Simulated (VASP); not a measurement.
# Al2RhC2 (P1) in VASP: single point with revPBE

Aim: the single point of Al2RhC2 with revPBE.

Everything below comes from runs of VASP 6.6.1. Logs are shortened: lines on timing, memory, paths and dates and some standing lists are left out, and cuts for length are marked.

**1. The cell of the first run**

The typed cell holds 5 atoms: a = 3.351 Å, b = 3.325 Å, c = 5.724 Å, α = 91.73°, β = 90.53°, γ = 120.61°.

**2. Single point, revPBE**

Contents of INCAR:

```
SYSTEM = Al2RhC2
ALGO = Normal
EDIFF = 1E-6
ENCUT = 600
GGA = RE
GGA_COMPAT = .False.
ISIF = 2
ISMEAR = 1
LASPH = .True.
LCHARG = .False.
LREAL = .False.
LWAVE = .False.
NBANDS = 22
NELM = 120
PREC = Accurate
SIGMA = 0.0587
```

Contents of KPOINTS:

```
Automatic mesh
0
Gamma
  6 6 3
  0.5 0 0
```

Contents of POSCAR:

```
Al2RhC2
1.0
    3.3513440000     -0.0104890000     -0.0154040000
   -1.6847550000      2.8666880000     -0.0502510000
   -0.0265330000     -0.1152690000      5.7225030000
Al C Rh
2 2 1
Direct
    0.3408820000      0.6845800000      0.3776870000
    0.6787030000      0.3264950000      0.6139170000
    0.3447650000      0.6685960000      0.7271710000
    0.6685220000      0.3374730000      0.2637180000
    0.0036260000      0.9860230000      0.9989100000
```

Potentials or basis: VASP PAW PBE potentials, release 64 (Al, C, Rh_pv).

The run is started by

```sh
cat potpaw_PBE.64/Al/POTCAR potpaw_PBE.64/C/POTCAR potpaw_PBE.64/Rh_pv/POTCAR > POTCAR
mpirun -np 1 vasp_std > vasp.out
```

OUTCAR:

```text
SYSTEM = Al2RhC2
   EDIFF = 1E-6
   ENCUT = 600
   GGA = RE
   ISIF = 2
   ISMEAR = 1
   LASPH = .True.
   LREAL = .False.
   NELM = 120
   PREC = Accurate

 ion  position               nearest neighbor table
   1  0.341  0.685  0.378-   3 2.00   4 2.00   4 2.03   4 2.05   2 2.24   2 2.37   2 2.44   5 2.87
                             5 2.89   5 2.93
   2  0.679  0.326  0.614-   4 2.01   3 2.01   3 2.02   3 2.06   1 2.24   1 2.37   1 2.44   5 2.84
                             5 2.95   5 2.98
   3  0.345  0.669  0.727-   1 2.00   2 2.01   2 2.02   2 2.06   5 2.42   5 2.45   5 2.55
   4  0.669  0.337  0.264-   1 2.00   2 2.01   1 2.03   1 2.05   5 2.41   5 2.44   5 2.49
   5  0.004  0.986  0.999-   4 2.41   3 2.42   4 2.44   3 2.45   4 2.49   3 2.55   2 2.84   1 2.87
                             1 2.89   1 2.93   2 2.95   2 2.98

  LATTYP: Found a triclinic cell.
 ALAT       =     3.3075220637
 B/A-ratio  =     1.0132648401
 C/A-ratio  =     1.7305176531
 COS(alpha) =     0.0091678287
 COS(beta)  =     0.0395725519
 COS(gamma) =     0.5012591931

  Lattice vectors:

 A1 = (   1.6665890000,   2.8561990000,  -0.0656550000)
 A2 = (   3.3513440000,  -0.0104890000,  -0.0154040000)
 A3 = (   0.0265330000,   0.1152690000,  -5.7225030000)

Analysis of symmetry for initial positions (statically):
=====================================================================
 Subroutine PRICEL returns:
 Original cell was already a primitive cell.

 Routine SETGRP: Setting up the symmetry group for a
 triclinic supercell.

 Subroutine GETGRP returns: Found  1 space group operations
 (whereof  1 operations were pure point group operations)
 out of a pool of  2 trial point group operations.

The static configuration has the point symmetry C_1 .

Analysis of symmetry for dynamics (positions and initial velocities):
=====================================================================
 Subroutine PRICEL returns:
 Original cell was already a primitive cell.

 Routine SETGRP: Setting up the symmetry group for a
 triclinic supercell.

 Subroutine GETGRP returns: Found  1 space group operations
 (whereof  1 operations were pure point group operations)
 out of a pool of  2 trial point group operations.

The dynamic configuration has the point symmetry C_1 .

 Subroutine INISYM returns: Found  1 space group operations
 (whereof  1 operations are pure point group operations),
 and found     1 'primitive' translations

[... 102 lines left out ...]
   EDIFFG = 0.1E-04   stopping-criterion for IOM
   NSW    =      0    number of steps for IOM
   IBRION =     -1    ionic relax: 0-MD 1-quasi-New 2-CG
   NFREE  =      0    steps in history (QN), initial steepest desc. (CG)
   ISIF   =      2    stress and relaxation
   ISYM   =      2    0-nonsym 1-usesym 2-fastsym
   POTIM  = 0.5000    time-step for ionic-motion
   TEBEG  =    0.0;   TEEND  =   0.0 temperature during run
   PSTRESS=    0.0 pullay stress
   NELECT =      29.0000    total number of electrons
   NUPDOWN=      -1.0000    fix difference up-down
   EMIN   =  10.00;   EMAX   =-10.00  energy-range for DOS
   EFERMI =   0.00;   METHOD = LEGACY
   ISMEAR =     1;   SIGMA  =   0.06  broadening in eV -4-tet -1-fermi 0-gaus
   EFERMI_NEDOS =   21; number of points for ismear=-14 and -15
   IALGO  =     38    algorithm
   IMIX   =      4    mixing-type and parameters
     AMIX     =   0.40;   BMIX     =  1.00
     AMIX_MAG =   1.60;   BMIX_MAG =  1.00
  volume/ion in A,a.u.               =      10.97        74.03
  Fermi-wavevector in a.u.,A,eV,Ry     =   1.323755  2.501535 23.841878  1.752329
  Thomas-Fermi vector in A             =   2.453340
   LORBIT       =      0    0 simple, 1 ext, 2 COOP (PROOUT), +10 PAW based schemes
   GGA     = RE    functional components
   LHFCALC =     F    Hartree Fock is set to
   AEXX    =    0.0000 exact exchange contribution
   IVDW    =     0    specifies the selected vdW correction
   LEPSILON=     F    determine dielectric tensor
   LRPA    =     F    only Hartree local field effects (RPA)
 non-spin polarized calculation
 Methfessel and Paxton  Order N= 1 SIGMA  =   0.06
  energy-cutoff  :      600.00
  volume of cell :       54.85
 maximum number of plane-waves:      1849
   NGX = 13   NGY = 13   NGZ = 23

 number of electron      29.0000000 magnetization

 Free energy of the ion-electron system (eV)
  ---------------------------------------------------
  ext. energy  EPLUGINS =         0.00000000
  ---------------------------------------------------
  free energy    TOTEN  =       -28.13401418 eV

  energy without entropy =      -28.13399820  energy(sigma->0) =      -28.13400885

 E-fermi :   9.6298     XC(G=0): -11.8877

 val. band max:        9.6253007704   @ k =  -0.0833   0.5000   0.3333
 cond. band min:       9.6343436660   @ k =   0.0833   0.1667   0.0000
 fundamental gap:      0.0090428957
 Fermi energy:         9.6297697213

 k-point     1 :       0.0833    0.0000    0.0000
  band No.  band energies     occupation
      1     -36.6669      2.00000
      2     -36.5203      2.00000
      3     -36.4816      2.00000
      4      -5.1890      2.00000
      5      -2.2831      2.00000
      6       2.1768      2.00000
[... 589 lines left out ...]
     21      16.2970      0.00000
     22      16.9868      0.00000

 [... further k-points ...]

------------------------ aborting loop because EDIFF is reached ----------------------------------------

  FORCE on cell =-STRESS in cart. coord.  units (eV):
  Direction    XX          YY          ZZ          XY          YZ          ZX
  --------------------------------------------------------------------------------------
  -------------------------------------------------------------------------------------
  Total        2.2153169      6.4815667      0.6466203      0.6832734      1.5299986     -0.4023358
  in kB       64.7064059    189.3177802     18.8869032     19.9574891     44.6891865    -11.7516837
  external PRESSURE =      90.9703631 kB  Pullay stress =       0.0000000 kB

 VOLUME and BASIS-vectors are now :
 -----------------------------------------------------------------------------
  energy-cutoff  :      600.00
  volume of cell :       54.85
      direct lattice vectors                 reciprocal lattice vectors
     3.351344000 -0.010489000 -0.015404000     0.298960570  0.175785751  0.004927034
    -1.684755000  2.866688000 -0.050251000     0.001126631  0.349620276  0.007047663
    -0.026533000 -0.115269000  5.722503000     0.000814644  0.003543305  0.174823857

 POSITION                                       TOTAL-FORCE (eV/Angst)
 -----------------------------------------------------------------------------------
     -0.02096      1.91537      2.12166         0.420681     -1.607425     -4.850874
      1.70821      0.85807      3.48628        -0.520244      1.413885      4.921525
      0.00971      1.82922      4.12233         0.195713      0.114071     -0.207642
      1.66489      0.93002      1.48187        -0.085145      0.048206      0.101509
     -1.67556      2.71144      5.66666        -0.011004      0.031263      0.035481
 -----------------------------------------------------------------------------------
    total drift:                                0.000029     -0.000056     -0.000037

  FREE ENERGIE OF THE ION-ELECTRON SYSTEM (eV)
  ---------------------------------------------------
  free  energy   TOTEN  =       -28.1340141782 eV

  energy  without entropy=      -28.1339982014  energy(sigma->0) =      -28.13400885
```

stdout:

```text
POSCAR found type information on POSCAR AlC Rh
 POSCAR found :  3 types and       5 ions
 scaLAPACK will be used
 -----------------------------------------------------------------------------
|                                                                             |
|                                                                             |
|     You enforced a specific xc type in the INCAR file but a different       |
|     I HOPE YOU KNOW WHAT YOU ARE DOING!                                     |
|                                                                             |
 -----------------------------------------------------------------------------

 LDA part: xc-table for (Slater+PW92), standard interpolation
 POSCAR, INCAR and KPOINTS ok, starting setup
 FFT: planning ... GRIDC
 FFT: planning ... GRID_SOFT
 FFT: planning ... GRID
 WAVECAR not read
 entering main loop
```

It took 91 s on 1 thread of Intel Xeon (Emerald Rapids), shared host; peak memory 0.24 GiB.

What came out:

- Free energy: -28.1340 eV
- Pressure: 9.1 GPa
- Largest force: 5.147 eV/Å
- Band gap on the k mesh: zero (an odd number of electrons rules out a gap without spin polarisation)

Forces in eV/Å, atoms in the order of the input:
```
Al   0.421 -1.607 -4.851
Al  -0.520  1.414  4.922
C    0.196  0.114 -0.208
C   -0.085  0.048  0.102
Rh  -0.011  0.031  0.035
```

Stress tensor (GPa, compression positive):
```
 6.47  2.00 -1.18
 2.00 18.93  4.47
-1.18  4.47  1.89
```

Levels at points of the mesh, in eV from the Fermi level:
```csv
k point,band 12,band 13,band 14,band 15,band 16,band 17
"(0.08, 0.00, 0.00)",-1.92,-1.49,-1.17,-0.18,0.18,3.26
```

Caveat: the k points lie up to 0.37 Å⁻¹ apart, too coarse for converged energies and pressures of a metal; the PAW data sets were made with another functional, which shifts forces and pressure a little.
